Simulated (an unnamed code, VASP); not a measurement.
WS2: VASP beside the unnamed code

The input INCAR:

```
SYSTEM = WS2
PREC = Accurate
ENCUT = 520
EDIFF = 1E-6
ISMEAR = 0
SIGMA = 0.02
LREAL = .False.
LASPH = .True.
NELM = 60
ALGO = Normal
ISIF = 2
LWAVE = .False.
LCHARG = .False.
GGA = PS
NBANDS = 49
```

The input KPOINTS:

```
Automatic mesh
0
Gamma
  6 6 1
  0 0 0
```

POSCAR

```
WS2
1.0
    3.1892799466     -0.0245418244      0.0094448765
   -1.6158938167      2.7543110097     -0.0025461153
    0.0846645158      0.0225267146     28.5350036133
W S
3 6
Direct
    0.6849739743      0.3556432144      0.6623338414
    0.2963177032      0.6623619500      0.8830899239
    0.3399290225      0.6730352715      0.4374114061
    0.6327730888      0.2488294943      0.9405734841
    0.7096741604      0.3845132672      0.4920804753
    0.3861498754      0.6828011494      0.7121668778
    0.6191007761      0.3198080881      0.8310202070
    0.6804408431      0.3275026004      0.3819416202
    0.3668654855      0.7075846502      0.6078080724
```

Input for the unnamed code:

```yaml
crystal:
  lattice:
    - [3.1892799466, -0.0245418244, 0.0094448765]
    - [-1.6158938167, 2.7543110097, -0.0025461153]
    - [0.0846645158, 0.0225267146, 28.5350036133]
  atoms:
    - { symbol: W, position: [0.6849739743, 0.3556432144, 0.6623338414] }
    - { symbol: W, position: [0.2963177032, 0.66236195, 0.8830899239] }
    - { symbol: W, position: [0.3399290225, 0.6730352715, 0.4374114061] }
    - { symbol: S, position: [0.6327730888, 0.2488294943, 0.9405734841] }
    - { symbol: S, position: [0.7096741604, 0.3845132672, 0.4920804753] }
    - { symbol: S, position: [0.3861498754, 0.6828011494, 0.7121668778] }
    - { symbol: S, position: [0.6191007761, 0.3198080881, 0.831020207] }
    - { symbol: S, position: [0.6804408431, 0.3275026004, 0.3819416202] }
    - { symbol: S, position: [0.3668654855, 0.7075846502, 0.6078080724] }
basis:
  ecutwfc: 420
kpoints:
  mp_grid: { grid: [6, 6, 1] }
hamiltonian:
  xc: pbesol
scf:
  occupations: { method: gaussian, width: 0.02 }
output:
  forces: true
  stress: true
  eigenvalues: true
```

Change from the starting cell: kmesh displaced: [6, 6, 1] Gamma-centred.

Alike in both runs: task single point; functional PBEsol; k mesh 6 × 6 × 1; occupations gaussian, width 0.02 eV; no spin polarisation.

|  | VASP | unnamed code |
| --- | --- | --- |
| version | VASP 6.6.1 | unnamed code |
| potentials or method | VASP PAW PBE potentials, release 64 (W_sv, S) | scalar-relativistic, plane waves, PAW |
| plane-wave cutoff (eV) | 520 | 420 |
| valence electrons in the cell | 78 | 78 |

```csv
,VASP,unnamed code,unnamed code less VASP
gap on the k mesh at the Fermi level (eV),0.76,0.74,-0.020
least direct gap on the mesh (eV),1.18,1.18,-0.009
rms of the force components (eV/Å),1.264,1.259,-0.0048
```

VASP's potentials were made for PBE, not for PBEsol. Atom by atom the forces differ by 0.011 eV/Å (rms over components).

Neither program's run includes spin-orbit coupling.

Time and hardware:

- unnamed code: 14 s of wall time on 2 threads of an Intel Xeon at 2.7 GHz, started by `dft run input.yaml --threads 2 --pin off --max-ram 5120MiB --backend cpu --events-out ev --progress --plain --runs-dir out`.

Each time is that of a single run on a shared host, so it is rough. A run may also have computed things that aren't shown. The unnamed code was a development build.
